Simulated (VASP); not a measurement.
Runs of VASP 6.6.1 on MgO (rocksalt type). The structure is that of space group Fm-3m (No. 225), or close to it. The cells are those of the table. 

```csv
cell,gap on the mesh (eV),pressure (GPa)
"a = 2.436 Å, angles 60.0°, 2 atoms",9.96,348.5
"a = 2.664 Å, angles 60.0°, 2 atoms",9.76,(b)
"a = 2.912 Å, angles 60.0°, 2 atoms",6.32,10.3
"a = 2.849 Å, angles 60.0°, 2 atoms",7.08,(a)
```

Alike in all rows: task single point; level r2SCAN; potentials or basis VASP PAW PBE potentials, release 64 (Mg, O); no spin polarisation; k mesh 15 × 15 × 15; cutoff (eV) 660; smearing fermi-dirac 0.05 eV.

**Question.** Fill in the values left out.

**Answer.** (a) 26.3; (b) 107.2.

Caveats: the cell stands under pressure; the PAW data sets were made with another functional, which shifts forces and pressure a little; an odd mesh through Γ misses points on the zone boundary, where band edges can lie.

Run times: 4 timed runs behind this (r2SCAN single point; inputs of 2 atoms) took 30 to 67 s of wall time each, on one MPI rank of Intel Xeon 8481C. Launch command: `mpirun -np 1 vasp_std > vasp.out`. The hosts were shared, so the times are rough.
